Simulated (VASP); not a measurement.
Cu: single point with PBE

Cu:

```
Cu
1.0
     2.28080    0.00000    0.00000
    -1.14040    1.97523    0.00000
     0.00000    0.00000    2.19490
Cu
1
Direct
  0.00000 0.00000 0.00000
```

This isn't the form of Cu at room conditions, which is fcc.

```json
{
 "Program": "VASP 6.6.1",
 "Task": "single point",
 "Functional": "PBE",
 "Potentials or basis": "VASP PAW PBE potentials, release 64 (Cu)",
 "Cutoff": "600 eV",
 "k mesh": "17 × 17 × 16",
 "Occupations": "fermi-dirac, width 0.05 eV",
 "Spin": "no spin polarisation",
 "Dipole correction": "no",
 "Further INCAR settings": "ALGO = Normal; EDIFF = 1e-06; NBANDS = 12"
}
```

```yaml
Pressure: 64.6 GPa
Band_gap_on_the_k_mesh: zero (an odd number of electrons rules out a gap without spin polarisation)
```

Stress tensor (GPa, compression positive):
```
64.74  0.00  0.00
 0.00 64.74  0.00
 0.00  0.00 64.30
```

Levels at points of the mesh, in eV from the Fermi level:
```csv
k point,band 2,band 3,band 4,band 5,band 6,band 7,band 8,band 9,band 10,band 11
"(0.00, 0.00, 0.00)",-5.51,-3.69,-3.69,-1.67,-1.67,19.94,24.52,25.29,28.27,28.27
"(0.00, 0.00, 0.50)",-3.40,-3.40,-2.98,-2.73,-2.73,2.83,29.77,32.90,32.90,32.97
```

Run time: 27 s on 1 thread of Intel Xeon 8481C, with other jobs on the host, peak memory 0.15 GiB.

Caveat: the cell stands under pressure.
